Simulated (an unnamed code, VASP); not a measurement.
Si48H20CO: VASP beside the unnamed code

```
CELL_PARAMETERS angstrom
7.68059 7.68059 0.00000
-7.68059 7.68059 0.00000
0.00000 0.00000 23.42765
ATOMIC_POSITIONS crystal
Si 0.68689 0.31284 0.40944
Si 0.81517 0.68492 0.40932
Si 0.04315 0.95813 0.43700
Si 0.31512 0.18538 0.40925
Si 0.96163 0.54034 0.43867
Si 0.19623 0.80383 0.42138
Si 0.45917 0.03792 0.43892
Si 0.54105 0.45897 0.43900
Si 0.87571 0.38938 0.37706
Si 0.88822 0.87469 0.37740
Si 0.12574 0.11246 0.37687
Si 0.38895 0.37534 0.37712
Si 0.11316 0.62791 0.37730
Si 0.37158 0.88734 0.37675
Si 0.61057 0.12385 0.37739
Si 0.62488 0.61124 0.37713
Si 0.99998 0.25038 0.32435
Si 0.00195 0.74969 0.31260
Si 0.25006 0.99842 0.31212
Si 0.49981 0.24962 0.31204
Si 0.24964 0.50047 0.32482
Si 0.49959 0.75053 0.32481
Si 0.74992 0.99990 0.32458
Si 0.74991 0.50016 0.31196
Si 0.87313 0.12676 0.26475
Si 0.87707 0.62451 0.25669
Si 0.12351 0.87628 0.25595
Si 0.37559 0.12299 0.25645
Si 0.12692 0.37342 0.26469
Si 0.37337 0.62674 0.26488
Si 0.62684 0.87310 0.26476
Si 0.62338 0.37626 0.25616
Si 0.75119 0.24875 0.20239
Si 0.74904 0.75114 0.20252
Si 0.99588 0.00404 0.20259
Si 0.24885 0.25114 0.20246
Si 0.00381 0.49649 0.20280
Si 0.25138 0.74863 0.20237
Si 0.50372 0.99608 0.20277
Si 0.49589 0.50404 0.20267
Si 0.87500 0.37500 0.14551
Si 0.87500 0.87500 0.14551
Si 0.12500 0.12500 0.14551
Si 0.37500 0.37500 0.14551
Si 0.12500 0.62500 0.14551
Si 0.37500 0.87500 0.14551
Si 0.62500 0.12500 0.14551
Si 0.62500 0.62500 0.14551
H 0.95163 0.29837 0.10671
H 0.79837 0.45163 0.10671
H 0.95163 0.79837 0.10671
H 0.79837 0.95163 0.10671
H 0.20163 0.04837 0.10671
H 0.04837 0.20163 0.10671
H 0.45163 0.29837 0.10671
H 0.29837 0.45163 0.10671
H 0.20163 0.54837 0.10671
H 0.04837 0.70163 0.10671
H 0.45163 0.79837 0.10671
H 0.29837 0.95163 0.10671
H 0.70163 0.04837 0.10671
H 0.54837 0.20163 0.10671
H 0.70163 0.54837 0.10671
H 0.54837 0.70163 0.10671
H 0.13410 0.89214 0.50796
H 0.41949 0.77026 0.50178
H 0.35239 0.62779 0.48980
H 0.34551 0.69261 0.55815
O 0.23248 0.76810 0.49654
C 0.34541 0.71193 0.51268
```

Alike in both runs: task single point; functional PBE; dispersion D3(BJ); k mesh 1 × 1 × 1; occupations gaussian, width 0.03 eV; no spin polarisation.

|  | VASP | unnamed code |
| --- | --- | --- |
| version | VASP 6.6.1 | unnamed code |
| potentials or method | VASP PAW PBE potentials, release 64 (Si, H, O, C) | scalar-relativistic, plane waves, PAW |
| plane-wave cutoff (eV) | 520 | 420 |
| valence electrons in the cell | 222 | 222 |

VASP gave:

```
rms of the force components (eV/Å) : 0.328
```

Estimate the unnamed code's values.

rms of the force components (eV/Å): 0.326.

Time and hardware:

- unnamed code: 1.9 s of wall time on 1 NVIDIA H100 GPU, with 4 threads of an AMD EPYC 7R13 (Zen 3).

Each run was timed once on a host shared with other jobs, which can slow it. A time includes anything else that the run computed. The unnamed code was a development build. These times show the scale of the cost.
